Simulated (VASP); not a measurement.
# TiS2 in VASP: single point with PBE

Aim: the single point of TiS2 with PBE.

Program: VASP 6.6.1. These are calculated values, not measurements. Logs are shortened: lines on timing, memory, paths and dates and some standing lists are left out, and cuts for length are marked.

**1. The cell of the first run**

The cell holds a sheet with vacuum, 3 atoms: a = 3.382 Å, b = 3.382 Å, c = 18.849 Å, α = 90.00°, β = 90.00°, γ = 120.00°.

**2. Single point, PBE, non-collinear spin, zero start, spin-orbit coupling**

INCAR reads:

```
PREC = Accurate
ENCUT = 400
EDIFF = 1E-6
ISMEAR = 0
SIGMA = 0.08
LREAL = False
LASPH = True
NELM = 200
ALGO = Normal
ISIF = 2
LWAVE = False
LCHARG = False
MAGMOM = 0 0 0 0 0 0 0 0 0
LORBIT = 11
LSORBIT = True
GGA_COMPAT = False
LORBMOM = True
LMAXMIX = 4
LDIPOL = True
IDIPOL = 3
DIPOL = 0.5 0.5 0.500
GGA = PE
NBANDS = 37
NELMDL = -8
```

KPOINTS reads:

```
Automatic mesh
0
Gamma
  12 12 1
```

POSCAR reads:

```
TiS2
1.0
    3.3819913553      0.0000000000      0.0000000000
   -1.6909956777      2.9288904291      0.0000000000
    0.0000000000      0.0000000000     18.8491402703
S Ti
2 1
Direct
    0.3333333333      0.6666666667      0.4244225405
    0.6666666667      0.3333333333      0.5755774595
    0.0000000000      0.0000000000      0.5000000000
```

Potentials or basis: VASP PAW PBE potentials, release 64 (S, Ti_sv).

On the command line:

```sh
cat potpaw_PBE.64/S/POTCAR potpaw_PBE.64/Ti_sv/POTCAR > POTCAR
mpirun -np 1 vasp_ncl > vasp.out
```

OUTCAR:

```text
PREC = Accurate
   ENCUT = 400
   EDIFF = 1E-6
   ISMEAR = 0
   LREAL = False
   LASPH = True
   NELM = 200
   ISIF = 2
   LORBIT = 11
   LSORBIT = True
   GGA = PE
   NELMDL = -8

 ion  position               nearest neighbor table
   1  0.333  0.667  0.424-   3 2.42   3 2.42   3 2.42
   2  0.667  0.333  0.576-   3 2.42   3 2.42   3 2.42
   3  0.000  0.000  0.500-   1 2.42   2 2.42   2 2.42   1 2.42   2 2.42   1 2.42

  LATTYP: Found a hexagonal cell.
 ALAT       =     3.3819913553
 C/A-ratio  =     5.5733851125

  Lattice vectors:

 A1 = (   3.3819913553,   0.0000000000,   0.0000000000)
 A2 = (  -1.6909956777,   2.9288904291,   0.0000000000)
 A3 = (   0.0000000000,   0.0000000000,  18.8491402703)

Analysis of symmetry for initial positions (statically):
=====================================================================
 Subroutine PRICEL returns:
 Original cell was already a primitive cell.

 Routine SETGRP: Setting up the symmetry group for a
 hexagonal supercell.

 Subroutine GETGRP returns: Found 12 space group operations
 (whereof 12 operations were pure point group operations)
 out of a pool of 24 trial point group operations.

The static configuration has the point symmetry D_3d.

Analysis of symmetry for dynamics (positions and initial velocities):
=====================================================================
 Subroutine PRICEL returns:
 Original cell was already a primitive cell.

 Routine SETGRP: Setting up the symmetry group for a
 hexagonal supercell.

 Subroutine GETGRP returns: Found 12 space group operations
 (whereof 12 operations were pure point group operations)
 out of a pool of 24 trial point group operations.

The dynamic configuration has the point symmetry D_3d.

Analysis of structural, dynamic, and magnetic symmetry:
=====================================================================
 Subroutine PRICEL returns:
 Original cell was already a primitive cell.

 Routine SETGRP: Setting up the symmetry group for a
 hexagonal supercell.

 Subroutine GETGRP returns: Found 12 space group operations
 (whereof 12 operations were pure point group operations)
 out of a pool of 24 trial point group operations.

The overall configuration has the point symmetry D_3d.

 Subroutine INISYM returns: Found 12 space group operations
 (whereof 12 operations are pure point group operations),
 and found     1 'primitive' translations

----------------------------------------------------------------------------------------

                                     Primitive cell

  volume of cell :     186.7098

  direct lattice vectors                    reciprocal lattice vectors
     3.381991355  0.000000000  0.000000000     0.295683784  0.170713112  0.000000000
    -1.690995678  2.928890429  0.000000000     0.000000000  0.341426224  0.000000000
     0.000000000  0.000000000 18.849140270     0.000000000  0.000000000  0.053052818

  length of vectors
     3.381991355  3.381991355 18.849140270     0.341426224  0.341426224  0.053052818

  position of ions in fractional coordinates (direct lattice)
     0.333333333  0.666666667  0.424422540
     0.666666667  0.333333333  0.575577460
     0.000000000  0.000000000  0.500000000

  ion indices of the primitive-cell ions
   primitive index   ion index
                 1           1
                 2           2
                 3           3

----------------------------------------------------------------------------------------

 KPOINTS: Automatic mesh

Automatic generation of k-mesh.
 Grid dimensions read from file:
 generate k-points for:   12   12    1

 Generating k-lattice:

  Cartesian coordinates                     Fractional coordinates (reciprocal lattice)
     0.024640315  0.014226093  0.000000000     0.083333333  0.000000000  0.000000000
     0.000000000  0.028452185  0.000000000     0.000000000  0.083333333  0.000000000
     0.000000000  0.000000000  0.053052818     0.000000000  0.000000000  1.000000000
[... 98 lines left out ...]
  ---------------------------------------------------
  ext. energy  EPLUGINS =         0.00000000
  ---------------------------------------------------
  free energy    TOTEN  =       -19.95273143 eV

  energy without entropy =      -19.95066643  energy(sigma->0) =      -19.95169893

 E-fermi :  -2.2966     XC(G=0):  -3.6173

 val. band max:       -2.6531762262   @ k =   0.0833   0.0000   0.0000
 cond. band min:      -2.2775227452   @ k =   0.0000   0.0000   0.0000
 fundamental gap:      0.3756534810
 Fermi energy:        -2.2965856947

 k-point     1 :       0.0000    0.0000    0.0000
  band No.  band energies     occupation
      1     -59.9599      1.00000
      2     -59.9599      1.00000
      3     -36.5982      1.00000
      4     -36.5982      1.00000
      5     -35.9634      1.00000
      6     -35.9634      1.00000
[... 730 lines left out ...]
     35       5.3637      0.00000
     36       5.3637      0.00000
 [bands above 36 left out]

------------------------ aborting loop because EDIFF is reached ----------------------------------------

 vacuum level on the upper side and lower side of the slab       (xc-potential included)        -0.162        -0.162

  FORCE on cell =-STRESS in cart. coord.  units (eV):
  Direction    XX          YY          ZZ          XY          YZ          ZX
  --------------------------------------------------------------------------------------
  -------------------------------------------------------------------------------------
  Total        0.6050298      0.6050298      0.2598248     -0.0000000      0.0000000      0.0000000
  in kB        5.1918267      5.1918267      2.2295846     -0.0000000      0.0000000      0.0000000
  external PRESSURE =       4.2044127 kB  Pullay stress =       0.0000000 kB

 VOLUME and BASIS-vectors are now :
 -----------------------------------------------------------------------------
  energy-cutoff  :      400.00
  volume of cell :      186.71
      direct lattice vectors                 reciprocal lattice vectors
     3.381991355  0.000000000  0.000000000     0.295683784  0.170713112  0.000000000
    -1.690995678  2.928890429  0.000000000     0.000000000  0.341426224  0.000000000
     0.000000000  0.000000000 18.849140270     0.000000000  0.000000000  0.053052818

 POSITION                                       TOTAL-FORCE (eV/Angst)
 -----------------------------------------------------------------------------------
     -0.00000      1.95259      8.00000        -0.000000      0.000000     -0.126624
      1.69100      0.97630     10.84914         0.000000     -0.000000      0.126624
      0.00000      0.00000      9.42457        -0.000000      0.000000      0.000000
 -----------------------------------------------------------------------------------
    total drift:                                0.000000      0.000000     -0.000000

  FREE ENERGIE OF THE ION-ELECTRON SYSTEM (eV)
  ---------------------------------------------------
  free  energy   TOTEN  =       -19.9527314290 eV

  energy  without entropy=      -19.9506664309  energy(sigma->0) =      -19.95169893

 vacuum level on the upper side and lower side of the slab         3.302         3.302

 orbital moment (x)

 # of ion     p       d       tot
 ----------------------------------------
  1         0.000   0.000   0.000
  2         0.000   0.000   0.000
  3        -0.000   0.000   0.000
 ----------------------------------------
            0.000   0.000   0.000

 orbital moment (y)

 # of ion     p       d       tot
 ----------------------------------------
  1        -0.000   0.000  -0.000
  2         0.000   0.000   0.000
  3        -0.000  -0.000  -0.000
 ----------------------------------------
           -0.000  -0.000  -0.000

 orbital moment (z)

 # of ion     p       d       tot
 ----------------------------------------
  1         0.000   0.000   0.000
  2         0.000   0.000   0.000
  3         0.000  -0.000  -0.000
 ----------------------------------------
            0.000  -0.000  -0.000

 Spin-Orbit-Coupling matrix elements

 Ion:    1  E_soc:     -0.0021001
 l=   1
     0.0000000    -0.0003384    -0.0003733
    -0.0003384     0.0000000    -0.0003384
    -0.0003733    -0.0003384     0.0000000
 l=   2
     0.0000000     0.0000000     0.0000000     0.0000000     0.0000000
     0.0000000     0.0000000     0.0000000     0.0000000     0.0000000
     0.0000000     0.0000000     0.0000000     0.0000000     0.0000000
     0.0000000     0.0000000     0.0000000     0.0000000     0.0000000
     0.0000000     0.0000000     0.0000000     0.0000000     0.0000000
 l=   3
     0.0000000     0.0000000     0.0000000     0.0000000     0.0000000     0.0000000     0.0000000
     0.0000000     0.0000000     0.0000000     0.0000000     0.0000000     0.0000000     0.0000000
     0.0000000     0.0000000     0.0000000     0.0000000     0.0000000     0.0000000     0.0000000
     0.0000000     0.0000000     0.0000000     0.0000000     0.0000000     0.0000000     0.0000000
[... 29 lines left out ...]
 l=   2
     0.0000000    -0.0000271     0.0000000    -0.0000271    -0.0000611
    -0.0000271     0.0000000    -0.0000544    -0.0000443    -0.0000271
     0.0000000    -0.0000544     0.0000000    -0.0000544     0.0000000
    -0.0000271    -0.0000443    -0.0000544     0.0000000    -0.0000271
    -0.0000611    -0.0000271     0.0000000    -0.0000271     0.0000000
 l=   3
     0.0000000     0.0000000     0.0000000     0.0000000     0.0000000     0.0000000     0.0000000
     0.0000000     0.0000000     0.0000000     0.0000000     0.0000000     0.0000000     0.0000000
     0.0000000     0.0000000     0.0000000     0.0000000     0.0000000     0.0000000     0.0000000
     0.0000000     0.0000000     0.0000000     0.0000000     0.0000000     0.0000000     0.0000000
     0.0000000     0.0000000     0.0000000     0.0000000     0.0000000     0.0000000     0.0000000
     0.0000000     0.0000000     0.0000000     0.0000000     0.0000000     0.0000000     0.0000000
     0.0000000     0.0000000     0.0000000     0.0000000     0.0000000     0.0000000     0.0000000

 total charge

# of ion       s       p       d       tot
------------------------------------------
    1        1.356   2.379   0.000   3.735
    2        1.356   2.379   0.000   3.735
    3        2.189   6.199   1.805  10.193
--------------------------------------------------
tot          4.901  10.958   1.805  17.664

 magnetization (x)

# of ion       s       p       d       tot
------------------------------------------
    1        0.000  -0.000   0.000  -0.000
    2        0.000  -0.000   0.000  -0.000
    3        0.000   0.000   0.000   0.000
--------------------------------------------------
tot          0.000  -0.000   0.000  -0.000

 magnetization (y)

# of ion       s       p       d       tot
------------------------------------------
    1        0.000   0.000   0.000   0.000
    2        0.000   0.000   0.000   0.000
    3        0.000  -0.000   0.000  -0.000
--------------------------------------------------
tot          0.000  -0.000   0.000   0.000

 magnetization (z)

# of ion       s       p       d       tot
------------------------------------------
    1        0.000   0.000   0.000   0.000
    2        0.000   0.000   0.000   0.000
    3        0.000   0.000  -0.000  -0.000
--------------------------------------------------
tot          0.000   0.000  -0.000  -0.000
```

Run time: 9.4 min. Hardware: 1 thread of Oxide Virtual Turin-like, shared host; peak memory 0.59 GiB.

Results:

```
Free energy                                           : -19.9527 eV
Largest force                                         : 0.127 eV/Å
Net moment                                            : 0.00 μB per cell
Valence electrons inside the program's atomic spheres : S 3.73; Ti 10.19
```

Forces on the atoms (eV/Å):
```
S    0.000  0.000 -0.127
S    0.000  0.000  0.127
Ti   0.000  0.000  0.000
```

Moments on the atoms (μB; x, y, z):
```
S   0.00 0.00 0.00
S   0.00 0.00 0.00
Ti  0.00 0.00 0.00
```
